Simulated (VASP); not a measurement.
A run of VASP 6.6.1 is set up as follows.

INCAR

```
SYSTEM = Hf7O15F
PREC = Accurate
ENCUT = 520
EDIFF = 1E-6
ISMEAR = -1
SIGMA = 0.01
LREAL = .False.
LASPH = .True.
NELM = 120
ALGO = Normal
ISIF = 2
LWAVE = .False.
LCHARG = .False.
GGA = PE
NELECT = 168.0
NBANDS = 100
GGA_COMPAT = .False.
```

KPOINTS

```
Automatic mesh
0
Gamma
  1 1 1
  0 0 0
```

File POSCAR:

```
Hf7O15F
1.0
   -0.8929106187      5.2124939765      5.2775973300
    4.2687115496      0.0000000000      5.2725637241
    5.1616221682      5.2124939765     -0.0050336059
Hf O F
7 15 1
Direct
    0.4479349280      0.2610741086      0.0204436876
    0.9354207268      0.7809305504      0.5115112405
    0.0288452452      0.7693787144      0.9349833267
    0.5065330925      0.2885733231      0.4444768835
    0.0742242084      0.2186423464      0.4820661389
    0.5585226535      0.7288502216      0.9694104215
    0.9871646501      0.2269229093      0.0496243153
    0.1055901328      0.8627238533      0.6087806836
    0.6573554566      0.3305216457      0.0907837942
    0.0994953287      0.4147801438      0.1356249337
    0.6218632983      0.9329351146      0.6435292337
    0.3538397579      0.6428442950      0.9247173081
    0.8635919047      0.1709422744      0.3830594831
    0.3887627910      0.1205960750      0.3536237337
    0.8987991623      0.5799606192      0.8574310555
    0.3063242749      0.0225657764      0.0467552833
    0.0511638625      0.1250574064      0.7987867313
    0.5286214953      0.6235723411      0.2829059655
    0.1885345677      0.4758699841      0.4766979969
    0.7073815697      0.9645845444      0.9647344467
    0.4396023703      0.3436946504      0.7220576814
    0.9676719984      0.8716867742      0.1936525803
    0.8148175468      0.5212960789      0.5396951894
```

Potentials or basis: VASP PAW PBE potentials, release 64 (Hf_pv, O, F).

Launch:

```console
$ cat potpaw_PBE.64/Hf_pv/POTCAR potpaw_PBE.64/O/POTCAR potpaw_PBE.64/F/POTCAR > POTCAR
$ mpirun -np 1 vasp_gam > vasp.out
```

Estimate the largest force.

0.475 eV/Å.

Forces on the atoms (eV/Å):
```
Hf   0.317 -0.097  0.005
Hf   0.039  0.002  0.215
Hf  -0.404  0.080  0.207
Hf   0.145 -0.009 -0.182
Hf  -0.269  0.018 -0.124
Hf  -0.228 -0.091 -0.106
Hf   0.094 -0.040 -0.090
O    0.392 -0.028 -0.267
O   -0.114  0.078 -0.044
O   -0.170  0.173  0.062
O   -0.029  0.133  0.137
O    0.253 -0.056  0.024
O   -0.111 -0.082  0.255
O    0.189 -0.208  0.220
O    0.165 -0.055 -0.033
O    0.165  0.029 -0.216
O    0.032 -0.049  0.178
O   -0.229 -0.093 -0.005
O   -0.141  0.085  0.083
O   -0.046  0.072  0.262
O   -0.223 -0.034 -0.253
O    0.198  0.062 -0.306
F   -0.024  0.111 -0.019
```

Caveat: the k points lie up to 1.11 Å⁻¹ apart, too coarse for converged energies, forces and pressures; the cell carries a net charge on a neutralising background, which shifts energy and pressure.

Cost: the PBE single point behind this (23 atoms in its input) needed 3 min of wall time on one MPI rank of Intel Xeon 8481C. The host was shared with other jobs, which can slow a run.
